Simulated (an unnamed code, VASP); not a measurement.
**Bi2F3: VASP beside the unnamed code**

```
Bi F
1.0
     3.60210    2.07967    4.50807
    -3.60210    2.07967    4.50807
     0.00000   -4.15935    4.50807
Bi F
4 6
Direct
  0.88828 0.88828 0.88828
  0.61172 0.61172 0.61172
  0.11172 0.11172 0.11172
  0.38828 0.38828 0.38828
  0.08890 0.41110 0.75000
  0.75000 0.08890 0.41110
  0.41110 0.75000 0.08890
  0.91110 0.58890 0.25000
  0.25000 0.91110 0.58890
  0.58890 0.25000 0.91110
```

Alike in both runs: functional PBE; k mesh 3 × 3 × 3; occupations gaussian, width 0.1 eV; no spin polarisation.

The unnamed code relaxed the structure, and its values are those at the end. VASP's run is a single point on that final structure, the one shown.

|  | VASP | unnamed code |
| --- | --- | --- |
| version | VASP 6.6.1 | unnamed code |
| potentials or method | VASP PAW PBE potentials, release 64 (Bi_d, F) | scalar-relativistic, plane waves, PAW |
| plane-wave cutoff (eV) | 520 | 420 |
| valence electrons in the cell | 102 | 102 |

The unnamed code gave:

```
gap on the k mesh at the Fermi level (eV) : none
pressure (GPa)                            : 0.0
rms of the force components (eV/Å)        : 0.010
```

**Question.** What did VASP give for the same quantities?

**Answer.** gap on the k mesh at the Fermi level (eV): none; pressure (GPa): -0.1; rms of the force components (eV/Å): 0.016.

A gap of «none» marks a metal or a gap that the smearing closes. The functional is the same, so the differences come from potentials, cutoffs and numerics.

The k mesh is coarse, so the values compare programs but aren't converged. Spin-orbit coupling is off throughout.

Run times:

- unnamed code: 62 s of wall time on 1 thread of an Intel Xeon 6975P-C (Granite Rapids), started by `dft run input.yaml --threads 1 --pin off --max-ram 2560MiB --backend cpu --events-out ev --progress --plain --runs-dir out`.

Each time is that of a single run on a host shared with other jobs, which can slow it. The unnamed code's time covers its whole relaxation, of 24 steps. The unnamed code was a development build. These times show the scale of the cost.
